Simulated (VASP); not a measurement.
Input of a VASP 6.6.1 run:

The input INCAR:

```
SYSTEM = TiO2
ALGO     = Normal         ! electronic algorithm
EDIFF    = 1E-6           ! SCF threshold, eV
ENCUT    = 520            ! plane-wave cutoff, eV
ISIF     = 2              ! what is computed and relaxed
ISMEAR   = 0              ! smearing method
LASPH    = .True.         ! aspherical terms in the spheres
LCHARG   = .False.        ! write CHGCAR
LREAL    = .False.        ! projectors in reciprocal space
LWAVE    = .False.        ! write WAVECAR
NBANDS   = 33             ! bands
NELM     = 80             ! most SCF steps
PREC     = Accurate       ! precision mode
SIGMA    = 0.05           ! smearing width, eV
```

Contents of KPOINTS:

```
k-points
0
Gamma
  8 8 10
  0 0 0
```

Contents of POSCAR:

```
TiO2
1.0
    4.8332044938      0.0000000000      0.0000000000
    0.0000000000      4.8332044938      0.0000000000
    0.0000000000      0.0000000000      2.8602904194
Ti O
2 4
Direct
    0.0000000000      0.0000000000      0.0000000000
    0.5000000000      0.5000000000      0.5000000000
    0.3039457556      0.3039457556      0.0000000000
    0.1960542444      0.8039457556      0.5000000000
    0.6960542444      0.6960542444      0.0000000000
    0.8039457556      0.1960542444      0.5000000000
```

Potentials or basis: VASP PAW LDA potentials, release 64 (Ti_sv, O).

Launch:

```bash
$ cat potpaw_LDA.64/Ti_sv/POTCAR potpaw_LDA.64/O/POTCAR > POTCAR
$ mpirun -np 1 vasp_std > vasp.out
```

Q: Predict the pressure.

A: -17.3 GPa.

Q: Predict the band gap on the k mesh.

A: 1.72 eV (least direct gap 1.75 eV).

Q: Estimate the largest force.

A: 0.608 eV/Å.

Forces in eV/Å, atoms in the order of the input:
```
Ti   0.000  0.000  0.000
Ti   0.000  0.000  0.000
O    0.430  0.430  0.000
O   -0.430  0.430  0.000
O   -0.430 -0.430  0.000
O    0.430 -0.430  0.000
```

Caveat: the stress differs along the axes, from -22 to -7 GPa. As with any semilocal functional, this LDA gap is likely too small.

Time and hardware: the LDA single point behind this (6 atoms in its input) took 69 s of wall time on one MPI rank of Intel Xeon 6975P-C (Granite Rapids). The host was shared with other jobs.
